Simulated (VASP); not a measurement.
Wanted: the native input for a VASP 6.6.1 run.

| Quantity | Value |
| --- | --- |
| Task | single point |
| Functional | r2SCAN |
| Potentials or basis | VASP PAW PBE potentials, release 64 (Zn, Se) |
| Cutoff | 550 eV |
| k mesh | 8 × 6 × 8 |
| Occupations | gaussian, width 0.02 eV |
| Spin | no spin polarisation |
| Dipole correction | no |
| Further INCAR settings | ALGO = Normal; EDIFF = 1e-06; NBANDS = 26 |

ZnSe:

```
Zn Se
1.0
     4.05809    0.00000    0.00000
     0.00000    5.73900    0.00000
     0.00000    0.00000    4.05077
Zn Se
2 2
Direct
  0.00000 0.99986 0.00000
  0.50000 0.49986 0.50000
  0.00000 0.25014 0.50000
  0.50000 0.75014 0.00000
```

The input as run:

POSCAR

```
ZnSe
1.0
    4.0580863753      0.0000000000      0.0000000000
    0.0000000000      5.7390007892      0.0000000000
    0.0000000000      0.0000000000      4.0507657302
Zn Se
2 2
Direct
    0.0000000000     -0.0001422802      0.0000000000
    0.5000000000      0.4998577198      0.5000000000
    0.0000000000      0.2501422802      0.5000000000
    0.5000000000      0.7501422802      0.0000000000
```

INCAR.step1

```
SYSTEM = ZnSe
PREC     = Accurate       ! precision mode
ENCUT    = 550            ! plane-wave cutoff, eV
ISMEAR   = 0              ! smearing method
SIGMA    = 0.02           ! smearing width, eV
LREAL    = .False.        ! projectors in reciprocal space
LASPH    = .True.         ! aspherical terms in the spheres
NELM     = 120            ! most SCF steps
NBANDS   = 26             ! bands
GGA      = PE             ! functional
ALGO     = Normal         ! electronic algorithm
EDIFF    = 1E-5           ! SCF threshold, eV
LWAVE    = .True.         ! write WAVECAR
LCHARG   = .False.        ! write CHGCAR
GGA_COMPAT= .False.
```

INCAR.step2

```
SYSTEM = ZnSe
PREC     = Accurate       ! precision mode
ENCUT    = 550            ! plane-wave cutoff, eV
EDIFF    = 1E-6           ! SCF threshold, eV
ISMEAR   = 0              ! smearing method
SIGMA    = 0.02           ! smearing width, eV
LREAL    = .False.        ! projectors in reciprocal space
LASPH    = .True.         ! aspherical terms in the spheres
NELM     = 120            ! most SCF steps
ALGO     = Normal         ! electronic algorithm
ISIF     = 2              ! what is computed and relaxed
LWAVE    = .False.        ! write WAVECAR
LCHARG   = .False.        ! write CHGCAR
METAGGA  = R2SCAN         ! meta-GGA
LMIXTAU  = .True.       
NBANDS   = 26             ! bands
ISTART   = 1            
GGA_COMPAT= .False.
```

KPOINTS

```
Automatic mesh
0
Gamma
  8 6 8
  0 0 0
```

Potentials or basis: VASP PAW PBE potentials, release 64 (Zn, Se).

Launch:

```sh
$ cat potpaw_PBE.64/Zn/POTCAR potpaw_PBE.64/Se/POTCAR > POTCAR
$ cp INCAR.step1 INCAR
$ mpirun -np 1 vasp_std > vasp.out
$ cp INCAR.step2 INCAR
$ mpirun -np 1 vasp_std > vasp.out
```

It gave:

| Property | Result |
| --- | --- |
| Pressure | -2.1 GPa |
| Band gap on the k mesh | 1.71 eV |

Caveat: the PAW data sets were made with another functional, which shifts forces and pressure a little.

It took 13 min on 1 thread of Oxide Virtual Turin-like Processor, on a shared host, peak memory 0.35 GiB.
